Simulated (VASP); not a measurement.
# CdTe (F-43m) in VASP: single point with PBE

Aim: the single point of CdTe with PBE.

Program: VASP 6.6.1. These are calculated values, not measurements. Logs are shortened: lines on timing, memory, paths and dates and some standing lists are left out, and cuts for length are marked.

## 1. The cell of the first run

It takes space group F-43m (No. 216, cubic). The conventional cell has a = 6.619 Å, b = 6.619 Å, c = 6.619 Å, α = 90.00°, β = 90.00°, γ = 90.00°. Cd (site symmetry -43m) has 4 Te at 2.87 Å within 3.8 Å. Te (site symmetry -43m) has 4 Cd at 2.87 Å within 3.8 Å.

## 2. Single point, PBE

The input, INCAR:

```
SYSTEM = CdTe
ALGO = Normal ; EDIFF = 1E-6
ENCUT = 500 ; GGA = PE
GGA_COMPAT = .False. ; ISIF = 2
ISMEAR = 0 ; LASPH = .True.
LCHARG = .False. ; LREAL = .False.
LWAVE = .False. ; NBANDS = 16
NELM = 120 ; PREC = Accurate
SIGMA = 0.02
```

The input, KPOINTS:

```
k-points
0
Gamma
  8 8 8
  0 0 0
```

The input, POSCAR:

```
CdTe
1.0
    0.0000000000      3.3094506575      3.3094506575
    3.3094506575      0.0000000000      3.3094506575
    3.3094506575      3.3094506575      0.0000000000
Cd Te
1 1
Direct
    0.0000000000      0.0000000000      0.0000000000
    0.7500000000      0.7500000000      0.7500000000
```

Potentials or basis: VASP PAW PBE potentials, release 64 (Cd, Te).

Command:

```
$ cat potpaw_PBE.64/Cd/POTCAR potpaw_PBE.64/Te/POTCAR > POTCAR
$ mpirun -np 1 vasp_std > vasp.out
```

OUTCAR:

```text
SYSTEM = CdTe
   EDIFF = 1E-6
   ENCUT = 500
   GGA = PE
   ISIF = 2
   ISMEAR = 0
   LASPH = .True.
   LREAL = .False.
   NELM = 120
   PREC = Accurate

 ion  position               nearest neighbor table
   1  0.000  0.000  0.000-   2 2.87   2 2.87   2 2.87   2 2.87
   2  0.750  0.750  0.750-   1 2.87   1 2.87   1 2.87   1 2.87

  LATTYP: Found a face centered cubic cell.
 ALAT       =     6.6189013150

  Lattice vectors:

 A1 = (   0.0000000000,   3.3094506575,   3.3094506575)
 A2 = (   3.3094506575,   0.0000000000,   3.3094506575)
 A3 = (   3.3094506575,   3.3094506575,   0.0000000000)

Analysis of symmetry for initial positions (statically):
=====================================================================
 Subroutine PRICEL returns:
 Original cell was already a primitive cell.

 Routine SETGRP: Setting up the symmetry group for a
 face centered cubic supercell.

 Subroutine GETGRP returns: Found 24 space group operations
 (whereof 24 operations were pure point group operations)
 out of a pool of 48 trial point group operations.

The static configuration has the point symmetry T_d .

Analysis of symmetry for dynamics (positions and initial velocities):
=====================================================================
 Subroutine PRICEL returns:
 Original cell was already a primitive cell.

 Routine SETGRP: Setting up the symmetry group for a
 face centered cubic supercell.

 Subroutine GETGRP returns: Found 24 space group operations
 (whereof 24 operations were pure point group operations)
 out of a pool of 48 trial point group operations.

The dynamic configuration has the point symmetry T_d .

 Subroutine INISYM returns: Found 24 space group operations
 (whereof 24 operations are pure point group operations),
 and found     1 'primitive' translations

----------------------------------------------------------------------------------------

                                     Primitive cell

  volume of cell :      72.4933

  direct lattice vectors                    reciprocal lattice vectors
     0.000000000  3.309450657  3.309450657    -0.151082476  0.151082476  0.151082476
     3.309450657  0.000000000  3.309450657     0.151082476 -0.151082476  0.151082476
     3.309450657  3.309450657  0.000000000     0.151082476  0.151082476 -0.151082476

  length of vectors
     4.680270004  4.680270004  4.680270004     0.261682525  0.261682525  0.261682525

  position of ions in fractional coordinates (direct lattice)
     0.000000000  0.000000000  0.000000000
     0.750000000  0.750000000  0.750000000

  ion indices of the primitive-cell ions
   primitive index   ion index
                 1           1
                 2           2

----------------------------------------------------------------------------------------

 KPOINTS: k-points

Automatic generation of k-mesh.
 Grid dimensions read from file:
 generate k-points for:    8    8    8

 Generating k-lattice:

  Cartesian coordinates                     Fractional coordinates (reciprocal lattice)
    -0.018885310  0.018885310  0.018885310     0.125000000  0.000000000  0.000000000
     0.018885310 -0.018885310  0.018885310     0.000000000  0.125000000  0.000000000
     0.018885310  0.018885310 -0.018885310     0.000000000  0.000000000  0.125000000

  Length of vectors
     0.032710316  0.032710316  0.032710316

  Shift w.r.t. Gamma in fractional coordinates (k-lattice)
     0.000000000  0.000000000  0.000000000

 Subroutine IBZKPT returns following result:
 ===========================================

 Found     29 irreducible k-points:

 Following reciprocal coordinates:
            Coordinates               Weight
  0.000000  0.000000  0.000000      1.000000
  0.125000  0.000000  0.000000      8.000000
  0.250000  0.000000  0.000000      8.000000
  0.375000  0.000000  0.000000      8.000000
  0.500000  0.000000  0.000000      4.000000
  0.125000  0.125000  0.000000      6.000000
[... 16 lines left out ...]
  0.500000  0.250000  0.125000     48.000000
 -0.375000  0.250000  0.125000     24.000000
 [... further k-points ...]
   k-points           NKPTS =     29   k-points in BZ     NKDIM =     29   number of bands    NBANDS=     16
   number of dos      NEDOS =    301   number of ions     NIONS =      2
   total plane-waves  NPLWV =  46656
   dimension x,y,z NGX =    36 NGY =   36 NGZ =   36
   dimension x,y,z NGXF=    72 NGYF=   72 NGZF=   72
   ions per type =               1   1
   NGX,Y,Z   is equivalent  to a cutoff of  12.79, 12.79, 12.79 a.u.
   NGXF,Y,Z  is equivalent  to a cutoff of  25.57, 25.57, 25.57 a.u.
 SYSTEM =  CdTe
   PREC   = accura    normal or accurate (medium, high low for compatibility)
   ISTART =      0    job   : 0-new  1-cont  2-samecut
   ICHARG =      2    charge: 1-file 2-atom 10-const
   ISPIN  =      1    spin polarized calculation?
   LNONCOLLINEAR =      F non collinear calculations
   LSORBIT =      F    spin-orbit coupling
   LASPH  =      T    aspherical Exc in radial PAW
   ENCUT  =  500.0 eV  36.75 Ry    6.06 a.u.   8.53  8.53  8.53*2*pi/ulx,y,z
   NELM   =    120;   NELMIN=  2; NELMDL= -5     # of ELM steps
   EDIFF  = 0.1E-05   stopping-criterion for ELM
   LREAL  =      F    real-space projection
   EDIFFG = 0.1E-04   stopping-criterion for IOM
   NSW    =      0    number of steps for IOM
   IBRION =     -1    ionic relax: 0-MD 1-quasi-New 2-CG
   NFREE  =      0    steps in history (QN), initial steepest desc. (CG)
   ISIF   =      2    stress and relaxation
   ISYM   =      2    0-nonsym 1-usesym 2-fastsym
   POTIM  = 0.5000    time-step for ionic-motion
   TEBEG  =    0.0;   TEEND  =   0.0 temperature during run
   PSTRESS=    0.0 pullay stress
   NELECT =      18.0000    total number of electrons
   NUPDOWN=      -1.0000    fix difference up-down
   EMIN   =  10.00;   EMAX   =-10.00  energy-range for DOS
   EFERMI =   0.00;   METHOD = LEGACY
   ISMEAR =     0;   SIGMA  =   0.02  broadening in eV -4-tet -1-fermi 0-gaus
   EFERMI_NEDOS =   21; number of points for ismear=-14 and -15
   IALGO  =     38    algorithm
   IMIX   =      4    mixing-type and parameters
     AMIX     =   0.40;   BMIX     =  1.00
     AMIX_MAG =   1.60;   BMIX_MAG =  1.00
  volume/ion in A,a.u.               =      36.25       244.60
  Fermi-wavevector in a.u.,A,eV,Ry     =   1.028963  1.944458 14.405370  1.058765
  Thomas-Fermi vector in A             =   2.162986
   LORBIT       =      0    0 simple, 1 ext, 2 COOP (PROOUT), +10 PAW based schemes
   GGA     = PE    functional components
   LHFCALC =     F    Hartree Fock is set to
   AEXX    =    0.0000 exact exchange contribution
   IVDW    =     0    specifies the selected vdW correction
   LEPSILON=     F    determine dielectric tensor
   LRPA    =     F    only Hartree local field effects (RPA)
 non-spin polarized calculation
 Gauss-broadening in eV      SIGMA  =   0.02
  energy-cutoff  :      500.00
  volume of cell :       72.49
 maximum number of plane-waves:      1862
 NGX is ok and might be reduce to    36
   NGX = 17   NGY = 17   NGZ = 17

 number of electron      18.0000006 magnetization

 Free energy of the ion-electron system (eV)
  ---------------------------------------------------
  ext. energy  EPLUGINS =         0.00000000
  ---------------------------------------------------
  free energy    TOTEN  =        -4.81205027 eV

  energy without entropy =       -4.81205027  energy(sigma->0) =       -4.81205027

 E-fermi :   1.8982     XC(G=0):  -8.3078

 val. band max:        1.7943862796   @ k =   0.0000   0.0000   0.0000
 cond. band min:       2.3763113777   @ k =   0.0000   0.0000   0.0000
 fundamental gap:      0.5819250980
 Fermi energy:         1.8981808875

 k-point     1 :       0.0000    0.0000    0.0000
  band No.  band energies     occupation
      1      -9.0380      2.00000
      2      -6.2940      2.00000
      3      -6.2940      2.00000
      4      -6.2940      2.00000
      5      -6.0774      2.00000
      6      -6.0774      2.00000
[... 8 lines left out ...]
     15      11.0406      0.00000
     16      11.0406      0.00000

 k-point     2 :       0.1250    0.0000    0.0000
  band No.  band energies     occupation
      1      -8.9878      2.00000
      2      -6.2848      2.00000
      3      -6.2848      2.00000
      4      -6.2515      2.00000
      5      -6.0781      2.00000
      6      -6.0781      2.00000
[... 8 lines left out ...]
     15      10.3991      0.00000
     16      10.3991      0.00000

 k-point     3 :       0.2500    0.0000    0.0000
  band No.  band energies     occupation
      1      -8.8667      2.00000
      2      -6.2644      2.00000
      3      -6.2644      2.00000
      4      -6.1142      2.00000
      5      -6.0775      2.00000
      6      -6.0775      2.00000
[... 8 lines left out ...]
     15      10.1992      0.00000
     16      10.1992      0.00000

 k-point     4 :       0.3750    0.0000    0.0000
  band No.  band energies     occupation
      1      -8.7470      2.00000
      2      -6.2473      2.00000
      3      -6.2473      2.00000
      4      -6.0731      2.00000
      5      -6.0731      2.00000
      6      -5.9005      2.00000
[... 8 lines left out ...]
     15      10.9431      0.00000
     16      10.9431      0.00000

 k-point     5 :       0.5000    0.0000    0.0000
  band No.  band energies     occupation
      1      -8.6984      2.00000
      2      -6.2414      2.00000
      3      -6.2414      2.00000
      4      -6.0699      2.00000
      5      -6.0699      2.00000
      6      -5.7739      2.00000
[... 8 lines left out ...]
     15      11.9477      0.00000
     16      11.9477      0.00000

 k-point     6 :       0.1250    0.1250    0.0000
  band No.  band energies     occupation
      1      -8.9712      2.00000
      2      -6.2759      2.00000
      3      -6.2759      2.00000
      4      -6.2496      2.00000
      5      -6.0824      2.00000
      6      -6.0737      2.00000
[... 8 lines left out ...]
     15      10.2305      0.00000
     16      11.1755      0.00000

 k-point     7 :       0.2500    0.1250    0.0000
  band No.  band energies     occupation
      1      -8.8740      2.00000
      2      -6.2605      2.00000
      3      -6.2545      2.00000
      4      -6.1544      2.00000
      5      -6.0776      2.00000
      6      -6.0705      2.00000
[... 8 lines left out ...]
     15      11.0012      0.00000
     16      11.0402      0.00000

 k-point     8 :       0.3750    0.1250    0.0000
  band No.  band energies     occupation
      1      -8.7547      2.00000
      2      -6.2442      2.00000
      3      -6.2356      2.00000
      4      -6.0944      2.00000
      5      -6.0675      2.00000
      6      -5.9368      2.00000
[... 8 lines left out ...]
     15      10.9256      0.00000
     16      11.4773      0.00000

 k-point     9 :       0.5000    0.1250    0.0000
  band No.  band energies     occupation
      1      -8.6836      2.00000
      2      -6.2347      2.00000
      3      -6.2288      2.00000
      4      -6.0814      2.00000
      5      -6.0685      2.00000
      6      -5.7605      2.00000
[... 8 lines left out ...]
     15      11.4520      0.00000
     16      11.9899      0.00000
[... 172 lines left out ...]
 k-point    19 :       0.5000    0.3750    0.0000
  band No.  band energies     occupation
      1      -8.6104      2.00000
      2      -6.1824      2.00000
      3      -6.1706      2.00000
      4      -6.1374      2.00000
      5      -6.0563      2.00000
      6      -5.6782      2.00000
[... 8 lines left out ...]
     15      12.3873      0.00000
     16      12.9705      0.00000

 k-point    20 :      -0.3750    0.3750    0.0000
  band No.  band energies     occupation
      1      -8.6046      2.00000
      2      -6.1983      2.00000
      3      -6.1800      2.00000
      4      -6.1139      2.00000
      5      -6.0656      2.00000
      6      -5.6207      2.00000
[... 8 lines left out ...]
     15      11.3162      0.00000
     16      13.8025      0.00000

 k-point    21 :       0.5000    0.5000    0.0000
  band No.  band energies     occupation
      1      -8.5950      2.00000
      2      -6.1598      2.00000
      3      -6.1598      2.00000
      4      -6.1573      2.00000
      5      -6.0518      2.00000
      6      -5.6551      2.00000
[... 8 lines left out ...]
     15      12.4935      0.00000
     16      13.1454      0.00000

 k-point    22 :       0.3750    0.2500    0.1250
  band No.  band energies     occupation
      1      -8.7783      2.00000
      2      -6.2409      2.00000
      3      -6.2311      2.00000
      4      -6.1118      2.00000
      5      -6.0689      2.00000
      6      -5.9912      2.00000
[... 8 lines left out ...]
     15      11.4507      0.00000
     16      12.0442      0.00000

 k-point    23 :       0.5000    0.2500    0.1250
  band No.  band energies     occupation
      1      -8.6848      2.00000
      2      -6.2246      2.00000
      3      -6.2162      2.00000
      4      -6.0984      2.00000
      5      -6.0689      2.00000
      6      -5.8018      2.00000
[... 8 lines left out ...]
     15      11.6080      0.00000
     16      12.3602      0.00000

 k-point    24 :      -0.3750    0.2500    0.1250
  band No.  band energies     occupation
      1      -8.6471      2.00000
      2      -6.2201      2.00000
      3      -6.2103      2.00000
      4      -6.0893      2.00000
      5      -6.0724      2.00000
      6      -5.6933      2.00000
[... 8 lines left out ...]
     15      11.8032      0.00000
     16      12.2354      0.00000

 [... further k-points ...]
[... 5 lines left out ...]
  --------------------------------------------------------------------------------------
  -------------------------------------------------------------------------------------
  Total        0.0464024      0.0464024      0.0464024      0.0000000     -0.0000000      0.0000000
  in kB        1.0255418      1.0255418      1.0255418      0.0000000     -0.0000000      0.0000000
  external PRESSURE =       1.0255418 kB  Pullay stress =       0.0000000 kB

 VOLUME and BASIS-vectors are now :
 -----------------------------------------------------------------------------
  energy-cutoff  :      500.00
  volume of cell :       72.49
      direct lattice vectors                 reciprocal lattice vectors
     0.000000000  3.309450657  3.309450657    -0.151082476  0.151082476  0.151082476
     3.309450657  0.000000000  3.309450657     0.151082476 -0.151082476  0.151082476
     3.309450657  3.309450657  0.000000000     0.151082476  0.151082476 -0.151082476

 POSITION                                       TOTAL-FORCE (eV/Angst)
 -----------------------------------------------------------------------------------
      0.00000      0.00000      0.00000         0.000000     -0.000000     -0.000000
      4.96418      4.96418      4.96418        -0.000000      0.000000      0.000000
 -----------------------------------------------------------------------------------
    total drift:                               -0.000000     -0.000000      0.000000

  FREE ENERGIE OF THE ION-ELECTRON SYSTEM (eV)
  ---------------------------------------------------
  free  energy   TOTEN  =        -4.8120502682 eV

  energy  without entropy=       -4.8120502682  energy(sigma->0) =       -4.81205027
```

Wall time 26 s (1 thread of Intel Xeon Platinum 8375C at 2.90GHz (Ice Lake), shared host); peak memory 0.21 GiB.

Results:

```
Free energy            : -4.8121 eV
Pressure               : 0.1 GPa
Band gap on the k mesh : 0.58 eV, direct
```

Levels at points of the mesh, in eV from the valence-band top:
```csv
k point,band 7,band 8,band 9,band 10,band 11,band 12
"(0.00, 0.00, 0.00)",0.00,0.00,0.00,0.58,4.64,4.64
"(0.50, 0.00, 0.00)",-4.08,-0.69,-0.69,1.75,5.21,5.21
"(0.50, 0.50, 0.00)",-4.01,-1.66,-1.66,2.67,2.74,8.51
```

Caveat: spin-orbit coupling is left out, which moves the levels of the heavy elements. PBE gaps usually lie below the measured ones, often by a third to a half.
